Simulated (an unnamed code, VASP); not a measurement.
## Two plane-wave programs on NaTlTe2

```xyz
4
Lattice="4.7027 0.0000 0.0000 0.0000 4.7027 0.0000 0.0000 0.0000 7.4682" Properties=species:S:1:pos:R:3 pbc="T T T"
Na    0.0000    0.0000    0.0000
Te    0.0000    2.3514    2.0001
Te    2.3514    0.0000    5.4681
Tl    2.3514    2.3514    3.7341
```

Alike in both runs: task single point; functional PBE; k mesh 4 × 4 × 4; occupations fermi-dirac, width 0.02 eV; no spin polarisation.

|  | VASP | unnamed code |
| --- | --- | --- |
| version | VASP 6.6.1 | unnamed code |
| potentials or method | VASP PAW PBE potentials, release 64 (Na_pv, Te, Tl_d) | plane waves, PAW |
| plane-wave cutoff (eV) | 520 | 420 |
| valence electrons in the cell | 32 | 54 |

|  | VASP | unnamed code | unnamed code less VASP |
| --- | --- | --- | --- |
| pressure (GPa) | 0.1 | 0.1 | 0.00 |

The functional is the same, so the differences come from potentials, cutoffs and numerics. VASP's potentials hold 32 valence electrons a cell and the unnamed code's 54, so a difference there can come from the potentials and not from the codes.

Spin-orbit coupling is off throughout.

Run times:

|  | VASP | unnamed code |
| --- | --- | --- |
| wall time | not given | 3.1 s |
| run on | 1 core | 2 threads |
| processor | virtual AMD Turin | Arm Neoverse V2 |
| launch command | `mpirun -np 1 vasp_std > vasp.out` | `dft run input.yaml --threads 2 --pin off --max-ram 2764MiB --backend cpu --events-out ev --progress --plain --runs-dir out` |

Each time is that of a single run on a host shared with other jobs, which can slow it. A time includes anything else that the run computed. The unnamed code was a development build. These times show the scale of the cost.
